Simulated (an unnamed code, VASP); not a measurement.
# Mg2Cl in VASP and in the unnamed code

```
Mg Cl
1.0
     6.28338    0.00000    0.00000
    -3.14169    5.44157    0.00000
     0.00000    0.00000    6.91262
Mg Cl
6 3
Direct
  0.41500 0.27200 0.21300
  0.72800 0.14300 0.54633
  0.85700 0.58500 0.87967
  0.27200 0.41500 0.78700
  0.14300 0.72800 0.45367
  0.58500 0.85700 0.12033
  0.46500 0.00000 0.33333
  0.00000 0.46500 0.66667
  0.53500 0.53500 0.00000
```

Alike in both runs: task relaxation of cell and atoms; functional PBE; k mesh 3 × 3 × 4; occupations gaussian, width 0.1 eV; no spin polarisation.

```csv
,VASP,unnamed code
version,VASP 6.6.1,unnamed code
potentials or method,"VASP PAW PBE potentials, release 64 (Mg, Cl)","scalar-relativistic, plane waves, PAW"
plane-wave cutoff (eV),600,420
valence electrons in the cell,33,81
```

|  | VASP | unnamed code | unnamed code less VASP |
| --- | --- | --- | --- |
| gap on the k mesh at the Fermi level, each at its own relaxed structure (eV) | none | none | - |
| relaxed volume (Å³/atom) | 31.89 | 24.72 | -7.170 |
| relaxed length of the cell vector where the two differ most in proportion (Å) | 7.358 | 6.089 | -1.2684 |

A gap of «none» marks a metal or a gap that the smearing closes. One of these differences is far larger than is usual between the two programs; its cause wasn't traced. VASP's potentials hold 33 valence electrons a cell and the unnamed code's 81, so a difference there can come from the potentials and not from the codes.

The k mesh is coarse, so the values compare programs but aren't converged. Noted on VASP's run: the volume moved by over 15 %.

Cost of the runs:

|  | VASP | unnamed code |
| --- | --- | --- |
| wall time | not given | 97 s |
| run on | 1 core | 1 thread |
| processor | Intel Xeon 6975P-C (Granite Rapids) | Intel Xeon 6975P-C (Granite Rapids) |
| launch command | `mpirun -np 1 vasp_std > vasp.out` | `dft run input.yaml --threads 1 --pin off --max-ram 2560MiB --backend cpu --events-out ev --progress --plain --runs-dir out` |

Each time is that of a single run on a shared host, so it is rough. The unnamed code's time covers its whole relaxation, of 15 steps. The unnamed code was a development build. These times show the scale of the cost.
